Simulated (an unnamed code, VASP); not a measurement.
## Two plane-wave programs on MoF

```xyz
8
Lattice="-2.4430 0.0000 -2.4430 -2.4430 -4.8860 2.4430 -2.4430 4.8860 2.4430" Properties=species:S:1:pos:R:3 pbc="T T T"
Mo   -4.8860    2.4430    2.4430
Mo   -2.4430    0.0000   -2.4430
Mo   -2.4430    0.0000    2.4430
Mo   -4.8860   -2.4430    2.4430
F    -3.6645   -3.6645    1.2215
F    -1.2215   -1.2215    1.2215
F    -3.6645   -1.2215    3.6645
F    -3.6645    1.2215    1.2215
```

Alike in both runs: task single point; functional PBE; k mesh 8 × 4 × 4; occupations gaussian, width 0.1 eV; collinear spin.

|  | VASP | unnamed code |
| --- | --- | --- |
| version | VASP 6.6.1 | unnamed code |
| potentials or method | VASP PAW PBE potentials, release 64 (Mo_sv, F) | scalar-relativistic, plane waves, PAW |
| plane-wave cutoff (eV) | 520 | 420 |
| valence electrons in the cell | 84 | 84 |

|  | VASP | unnamed code | unnamed code less VASP |
| --- | --- | --- | --- |
| gap on the k mesh at the Fermi level (eV) | none | none | - |
| pressure (GPa) | 0.3 | 0.0 | -0.31 |
| net moment per atom (μB) | 0.49 | 0.49 | 0.000 |
| size of the moment on the site where the two differ most (μB) | 0.92 | 0.63 | -0.294 |

Site moments also hang on the region over which each program counts them. A gap of «none» marks a metal or a gap that the smearing closes.

Run times:

|  | VASP | unnamed code |
| --- | --- | --- |
| wall time | not given | 49 s |
| run on | 1 core | 1 thread |
| processor | Intel Xeon Platinum 8488C (Sapphire Rapids) | Arm Neoverse V2 |
| launch command | `mpirun -np 1 vasp_std > vasp.out` | `dft run input.yaml --threads 1 --pin off --max-ram 2560MiB --backend cpu --events-out ev --progress --plain --runs-dir out` |

Each time is that of a single run on a shared host, so it is rough. A time includes anything else that the run computed. The unnamed code was a development build.
